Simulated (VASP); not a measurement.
# NdAgO4 (P-6m2) in VASP: a series of runs, part 2 of 2

VASP 6.6.1. The steps go on from the part before.

**3. Single point, PBE**

This run uses another cell than the first one, of 14.66 Å³/atom.

Input file INCAR:

```
SYSTEM = NdAgO4
PREC     = Accurate       ! precision mode
ENCUT    = 600            ! plane-wave cutoff, eV
EDIFF    = 1E-6           ! SCF threshold, eV
ISMEAR   = 0              ! smearing method
SIGMA    = 0.1            ! smearing width, eV
LREAL    = .FALSE.        ! projectors in reciprocal space
LASPH    = .TRUE.         ! aspherical terms in the spheres
NELM     = 200            ! most SCF steps
ALGO     = Normal         ! electronic algorithm
ISIF     = 2              ! what is computed and relaxed
LWAVE    = .FALSE.        ! write WAVECAR
LCHARG   = .FALSE.        ! write CHGCAR
GGA      = PE             ! functional
NBANDS   = 32             ! bands
GGA_COMPAT= .FALSE.      
LMAXMIX  = 6              ! l up to which the mixer works
```

Input file KPOINTS:

```
Automatic mesh
0
G
  6 6 4
  0 0 0
```

Input file POSCAR:

```
NdAgO4
1.0
    4.6657405700      0.0000000000      0.0000000000
   -2.3328702900      4.0406498600      0.0000000000
    0.0000000000      0.0000000000      4.6642746600
Nd Ag O
1 1 4
Direct
    0.6666666700      0.3333333300      0.5000000000
    0.0000000000      0.0000000000      0.0000000000
    0.4959585700      0.5040414300      0.0000000000
    0.4959585700      0.9919171400      0.0000000000
    0.0080828600      0.5040414300      0.0000000000
    0.0000000000      0.0000000000      0.5000000000
```

Potentials or basis: VASP PAW PBE potentials, release 64 (Nd_3, Ag, O), 4f in core.

Command:

```console
$ cat potpaw_PBE.64/Nd_3/POTCAR potpaw_PBE.64/Ag/POTCAR potpaw_PBE.64/O/POTCAR > POTCAR
$ mpirun -np 1 vasp_std > vasp.out
```

OUTCAR:

```text
SYSTEM = NdAgO4
   PREC = Accurate
   ENCUT = 600
   EDIFF = 1E-6
   ISMEAR = 0
   LREAL = .FALSE.
   LASPH = .TRUE.
   NELM = 200
   ISIF = 2
   GGA = PE

 ion  position               nearest neighbor table
   1  0.667  0.333  0.500-   6 2.69   6 2.69   6 2.69   5 2.71   5 2.71   4 2.71   4 2.71   3 2.71
                             3 2.71   2 3.56   2 3.56   2 3.56   2 3.56   2 3.56   2 3.56
   2  0.000  0.000  0.000-   6 2.33   6 2.33   3 2.33   3 2.33   4 2.33   4 2.33   5 2.33   5 2.33
                             1 3.56   1 3.56   1 3.56   1 3.56   1 3.56   1 3.56
   3  0.496  0.504  0.000-   2 2.33   2 2.33   1 2.71   1 2.71
   4  0.496  0.992  0.000-   2 2.33   2 2.33   1 2.71   1 2.71
   5  0.008  0.504  0.000-   2 2.33   2 2.33   1 2.71   1 2.71
   6  0.000  0.000  0.500-   2 2.33   2 2.33   1 2.69   1 2.69   1 2.69

  LATTYP: Found a hexagonal cell.
 ALAT       =     4.6657405700
 C/A-ratio  =     0.9996858141

  Lattice vectors:

 A1 = (   4.6657405700,   0.0000000000,   0.0000000000)
 A2 = (  -2.3328702900,   4.0406498600,   0.0000000000)
 A3 = (   0.0000000000,   0.0000000000,   4.6642746600)

Analysis of symmetry for initial positions (statically):
[... 182 lines left out ...]
 fundamental gap:      0.0304997246
 Fermi energy:         2.7928473090

 k-point     1 :       0.0000    0.0000    0.0000
  band No.  band energies     occupation
      1     -34.5619      2.00000
      2     -15.6663      2.00000
      3     -15.6663      2.00000
      4     -15.5939      2.00000
      5     -15.5054      2.00000
      6     -13.5502      2.00000
[... 724 lines left out ...]
     31      11.6676      0.00000
     32      11.9254      0.00000

------------------------ aborting loop because EDIFF is reached ----------------------------------------

  FORCE on cell =-STRESS in cart. coord.  units (eV):
  Direction    XX          YY          ZZ          XY          YZ          ZX
  --------------------------------------------------------------------------------------
  -------------------------------------------------------------------------------------
  Total       -5.5847662     -5.5847662     -9.2638975      0.0000000      0.0000000      0.0000000
  in kB     -101.7559137   -101.7559137   -168.7906566      0.0000001      0.0000000      0.0000000
  external PRESSURE =    -124.1008280 kB  Pullay stress =       0.0000000 kB

 VOLUME and BASIS-vectors are now :
 -----------------------------------------------------------------------------
  energy-cutoff  :      600.00
  volume of cell :       87.93
      direct lattice vectors                 reciprocal lattice vectors
     4.665740570  0.000000000  0.000000000     0.214328248  0.123742472  0.000000000
    -2.332870290  4.040649860  0.000000000     0.000000000  0.247484943  0.000000000
     0.000000000  0.000000000  4.664274660     0.000000000  0.000000000  0.214395608

 POSITION                                       TOTAL-FORCE (eV/Angst)
 -----------------------------------------------------------------------------------
      2.33287      1.34688      2.33214         0.000000     -0.000000      0.000000
      0.00000      0.00000      0.00000         0.000000     -0.000000      0.000000
      1.13815      2.03665      0.00000         0.483948     -0.279408     -0.000000
     -0.00000      4.00799      0.00000        -0.000000      0.558815      0.000000
     -1.13815      2.03665      0.00000        -0.483948     -0.279408     -0.000000
      0.00000      0.00000      2.33214         0.000000     -0.000000      0.000000
 -----------------------------------------------------------------------------------
    total drift:                               -0.000012      0.000007     -0.000000

  FREE ENERGIE OF THE ION-ELECTRON SYSTEM (eV)
  ---------------------------------------------------
  free  energy   TOTEN  =       -32.1108468359 eV

  energy  without entropy=      -32.0712177386  energy(sigma->0) =      -32.09103229
```

OSZICAR:

```text
N       E                     dE             d eps       ncg     rms          rms(c)
DAV:   1     0.367610660845E+03    0.36761E+03   -0.25429E+04  1344   0.154E+03
DAV:   2    -0.125403064469E+02   -0.38015E+03   -0.35667E+03  1576   0.358E+02
DAV:   3    -0.403468353656E+02   -0.27807E+02   -0.26969E+02  1760   0.978E+01
DAV:   4    -0.413115088484E+02   -0.96467E+00   -0.96288E+00  1920   0.135E+01
DAV:   5    -0.413243010636E+02   -0.12792E-01   -0.12790E-01  1696   0.144E+00    0.259E+01
DAV:   6    -0.475717055993E+02   -0.62474E+01   -0.28771E+02  1488   0.777E+01    0.522E+01
DAV:   7    -0.363169262749E+02    0.11255E+02   -0.18983E+01  1400   0.325E+01    0.226E+01
DAV:   8    -0.321022275480E+02    0.42147E+01   -0.13742E+01  1464   0.269E+01    0.317E+00
DAV:   9    -0.321456947202E+02   -0.43467E-01   -0.11679E+00  1592   0.666E+00    0.223E+00
DAV:  10    -0.321249845505E+02    0.20710E-01   -0.36261E-01  1992   0.298E+00    0.201E+00
DAV:  11    -0.321204618065E+02    0.45227E-02   -0.26920E-01  1880   0.208E+00    0.141E+00
DAV:  12    -0.321100294060E+02    0.10432E-01   -0.78654E-02  1728   0.139E+00    0.285E-01
DAV:  13    -0.321106292438E+02   -0.59984E-03   -0.61815E-03  1624   0.548E-01    0.139E-01
DAV:  14    -0.321107220896E+02   -0.92846E-04   -0.51455E-04  1576   0.109E-01    0.525E-02
DAV:  15    -0.321108721699E+02   -0.15008E-03   -0.30573E-04  1504   0.132E-01    0.590E-02
DAV:  16    -0.321108450102E+02    0.27160E-04   -0.22801E-04  1600   0.113E-01    0.271E-02
DAV:  17    -0.321108461729E+02   -0.11627E-05   -0.14371E-05  1400   0.204E-02    0.494E-03
DAV:  18    -0.321108468359E+02   -0.66293E-06   -0.40180E-06  1224   0.147E-02
   1 F= -.32110847E+02 E0= -.32091032E+02  d E =-.396291E-01
```

stdout:

```text
POSCAR found type information on POSCAR NdAgO
 POSCAR found :  3 types and       6 ions
 scaLAPACK will be used
 LDA part: xc-table for (Slater+PW92), standard interpolation
 POSCAR, INCAR and KPOINTS ok, starting setup
 FFT: planning ... GRIDC
 FFT: planning ... GRID_SOFT
 FFT: planning ... GRID
 WAVECAR not read
 entering main loop
```

Wall time 74 s (1 thread of Intel Xeon Platinum 8488C (Sapphire Rapids), shared host); peak memory 0.27 GiB.

What came out:

- Free energy: -32.1108 eV
- Pressure: -12.4 GPa
- Largest force: 0.559 eV/Å
- Band gap on the k mesh: zero (bands 23 and 24 overlap by 0.12 eV)

Forces on the atoms (eV/Å):
```
Nd   0.000  0.000  0.000
Ag   0.000  0.000  0.000
O    0.484 -0.279  0.000
O    0.000  0.559  0.000
O   -0.484 -0.279  0.000
O    0.000  0.000  0.000
```

Stress tensor (GPa, compression positive):
```
-10.18   0.00   0.00
  0.00 -10.18   0.00
  0.00   0.00 -16.88
```

Caveat: the cell stands under tension; spin-orbit coupling is left out, which moves the levels of the heavy elements; the 4f electrons are frozen in the core, so they carry no moment and show no levels; the run has no spin polarisation.
